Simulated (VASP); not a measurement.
Here is a VASP 6.6.1 calculation.

Contents of POSCAR:

```
Al
1.0
    0.0008465970      2.0384347228      1.9932921498
    1.9931137825      0.0012619577      1.9931232591
    1.9931687539      2.0389126404      0.0009700008
Al
1
Direct
    0.0000000000      0.0000000000      0.0000000000
```

The input INCAR.step1:

```
PREC     = Accurate       # precision mode
ENCUT    = 520            # plane-wave cutoff, eV
EDIFF    = 1E-5           # SCF threshold, eV
ISMEAR   = -1             # smearing method
SIGMA    = 0.05           # smearing width, eV
LREAL    = F              # projectors in reciprocal space
LASPH    = T              # aspherical terms in the spheres
NELM     = 80             # most SCF steps
ALGO     = Normal         # electronic algorithm
ISIF     = 2              # what is computed and relaxed
LWAVE    = T              # write WAVECAR
LCHARG   = F              # write CHGCAR
GGA      = PE             # functional
NBANDS   = 8              # bands
```

File INCAR.step2:

```
PREC     = Accurate       # precision mode
ENCUT    = 520            # plane-wave cutoff, eV
EDIFF    = 1E-6           # SCF threshold, eV
ISMEAR   = -1             # smearing method
SIGMA    = 0.05           # smearing width, eV
LREAL    = F              # projectors in reciprocal space
LASPH    = T              # aspherical terms in the spheres
NELM     = 80             # most SCF steps
ALGO     = Normal         # electronic algorithm
ISIF     = 2              # what is computed and relaxed
LWAVE    = F              # write WAVECAR
LCHARG   = F              # write CHGCAR
GGA      = PS             # functional
LHFCALC  = T              # exact exchange
AEXX     = 0.25           # exact-exchange fraction
HFSCREEN = 0.207          # screening, 1/A
PRECFOCK = Normal       
ISTART   = 1            
NBANDS   = 8              # bands
```

File KPOINTS:

```
regular mesh
0
Gamma
  6 6 6
```

Potentials or basis: VASP PAW PBE potentials, release 64 (Al).

The run is started by

```bash
$ cat potpaw_PBE.64/Al/POTCAR > POTCAR
$ cp INCAR.step1 INCAR
$ mpirun -np 1 vasp_std > vasp.out
$ cp INCAR.step2 INCAR
$ mpirun -np 1 vasp_std > vasp.out
```

Question: Estimate the band gap on the k mesh.

Answer: Zero (an odd number of electrons rules out a gap without spin polarisation).

Question: Estimate the pressure.

Answer: 0.1 GPa.

Caveat: the k points lie up to 0.45 Å⁻¹ apart, too coarse for converged energies and pressures of a metal; the PAW data sets were made with another functional, which shifts forces and pressure a little.

Time and hardware: the VASP run behind this needed 4.4 min of wall time on one MPI rank of Intel Xeon Platinum 8488C (Sapphire Rapids). The host was shared with other jobs.
